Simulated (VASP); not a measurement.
A run of VASP 6.6.1 is set up as follows.

INCAR

```
SYSTEM = Pr2B
PREC     = Accurate       ! precision mode
ENCUT    = 500            ! plane-wave cutoff, eV
EDIFF    = 1E-7           ! SCF threshold, eV
ISMEAR   = 0              ! smearing method
SIGMA    = 0.1            ! smearing width, eV
LREAL    = .FALSE.        ! projectors in reciprocal space
LASPH    = .TRUE.         ! aspherical terms in the spheres
NELM     = 200            ! most SCF steps
ALGO     = Normal         ! electronic algorithm
ISIF     = 3              ! what is computed and relaxed
LWAVE    = .FALSE.        ! write WAVECAR
LCHARG   = .FALSE.        ! write CHGCAR
GGA      = PE             ! functional
IBRION   = 2              ! ionic algorithm
NSW      = 100            ! ionic steps
EDIFFG   = -0.01          ! ionic threshold
GGA_COMPAT= .FALSE.      
NELMIN   = 4            
LMAXMIX  = 6              ! l up to which the mixer works
```

Contents of KPOINTS:

```
Automatic mesh
0
G
  6 6 8
  0 0 0
```

POSCAR

```
Pr2B
1.0
    6.9820020486      0.0000000000      0.0000000000
   -3.4910010243      6.0465911433      0.0000000000
    0.0000000000      0.0000000000      3.7569932416
Pr B
4 2
Direct
    0.0000000000      0.5000000000      0.5000000000
    0.5000000000      0.0000000000      0.5000000000
    0.5000000000      0.5000000000      0.5000000000
    0.0000000000      0.0000000000      0.0000000000
    0.6666666667      0.3333333333      0.0000000000
    0.3333333333      0.6666666667      0.0000000000
```

Potentials or basis: VASP PAW PBE potentials, release 64 (Pr_3, B), 4f in core.

Command:

```sh
$ cat potpaw_PBE.64/Pr_3/POTCAR potpaw_PBE.64/B/POTCAR > POTCAR
$ mpirun -np 1 vasp_std > vasp.out
```

**Question.** Predict the band gap on the k mesh.

**Answer.** Zero (bands 25 and 26 overlap by 1.08 eV).

**Question.** What does it give for the space group after relaxing (to 0.1 Å)?

**Answer.** P6/mmm (No. 191).

**Question.** Predict the relaxed volume.

**Answer.** 26.78 Å³/atom.

Final structure:
```
Pr B
1.0
     7.03218    0.00000    0.00000
    -3.51609    6.09005    0.00000
     0.00000    0.00000    3.75122
Pr B
4 2
Cartesian
  -1.7580 3.0450 1.8756
  3.5161 0.0000 1.8756
  1.7580 3.0450 1.8756
  0.0000 0.0000 0.0000
  3.5161 2.0300 0.0000
  0.0000 4.0600 0.0000
```

Caveat: spin-orbit coupling is left out, which moves the levels of the heavy elements; the 4f electrons are frozen in the core, so they carry no moment and show no levels. Spin polarisation is off, so any magnetic state and its effect on volume and gap are missing.

Cost: the PBE cell relaxation behind this (6 atoms in its input) needed 6.3 min on one MPI rank of Intel Xeon 6975P-C (Granite Rapids). The host was shared, so the time is rough.
